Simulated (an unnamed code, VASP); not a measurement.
## Mg2CdO3: VASP beside the unnamed code

The input INCAR:

```
SYSTEM = Mg2CdO3
PREC = Accurate
ENCUT = 600
EDIFF = 1E-7
ISMEAR = 0
SIGMA = 0.1
LREAL = .FALSE.
LASPH = .TRUE.
NELM = 80
ALGO = Normal
ISIF = 3
LWAVE = .FALSE.
LCHARG = .FALSE.
GGA = PE
IBRION = 2
NSW = 90
EDIFFG = -0.04
```

KPOINTS

```
Automatic mesh
0
G
  6 6 2
  0 0 0
```

The input POSCAR:

```
Mg2CdO3
1.0
    3.4243900100      0.0000000000      0.0000000000
   -1.7121950100      2.9656087400      0.0000000000
    0.0000000000      0.0000000000      8.3880082100
Mg Cd O
2 1 3
Direct
    0.3333333300      0.6666666700      0.6666666700
    0.6666666700      0.3333333300      0.3333333300
    0.0000000000      0.0000000000      0.0000000000
    0.0000000000      0.0000000000      0.5000000000
    0.3333333300      0.6666666700      0.1666666700
    0.6666666700      0.3333333300      0.8333333300
```

Input for the unnamed code:

```yaml
crystal:
  lattice:
    - [3.42439001, 0.0, 0.0]
    - [-1.71219501, 2.96560874, 0.0]
    - [0.0, 0.0, 8.38800821]
  atoms:
    - { symbol: Mg, position: [0.33333333, 0.66666667, 0.66666667] }
    - { symbol: Mg, position: [0.66666667, 0.33333333, 0.33333333] }
    - { symbol: Cd, position: [0.0, 0.0, 0.0] }
    - { symbol: O, position: [0.0, 0.0, 0.5] }
    - { symbol: O, position: [0.33333333, 0.66666667, 0.16666667] }
    - { symbol: O, position: [0.66666667, 0.33333333, 0.83333333] }
basis:
  ecutwfc: 420
kpoints:
  mp_grid: { grid: [6, 6, 2] }
hamiltonian:
  xc: pbe
scf:
  occupations: { method: gaussian, width: 0.1 }
  lower_state_search: "off"
output:
  forces: true
  stress: true
  eigenvalues: true
relax:
  adjacent_minimum: "off"
  f_tol: 0.04
  max_steps: 70
  cell: { stress_tol: 0.4 }
```

Alike in both runs: task relaxation of cell and atoms; functional PBE; k mesh 6 × 6 × 2; occupations gaussian, width 0.1 eV; no spin polarisation.

|  | VASP | unnamed code |
| --- | --- | --- |
| version | VASP 6.6.1 | unnamed code |
| potentials or method | VASP PAW PBE potentials, release 64 (Mg, Cd, O), cutoff 600 eV | scalar-relativistic, plane waves, PAW |
| valence electrons in the cell | 34 | 58 |

```csv
,VASP,unnamed code,unnamed code less VASP
"gap on the k mesh at the Fermi level, each at its own relaxed structure (eV)",1.92,1.95,+0.031
relaxed volume (Å³/atom),10.91,10.93,+0.016
relaxed length of the cell vector where the two differ most in proportion (Å),3.116,3.118,+0.0025
```

VASP's potentials hold 34 valence electrons a cell and the unnamed code's 58, so a difference there can come from the potentials and not from the codes.

Noted on VASP's run: the volume moved by over 15 %.

How long it took:

|  | VASP | unnamed code |
| --- | --- | --- |
| wall time | not given | 41 s |
| run on | 1 core | 1 thread |
| processor | Intel Xeon Platinum 8259CL (Skylake/Cascade Lake) | Arm Neoverse N1 |
| launch command | `mpirun -np 1 vasp_std > vasp.out` | `dft run input.yaml --threads 1 --pin off --max-ram 2560MiB --backend cpu --events-out ev --progress --plain --runs-dir out` |

Each time is that of a single run on a host shared with other jobs, which can slow it. The unnamed code's time covers its whole relaxation, of 9 steps. The unnamed code was a development build.
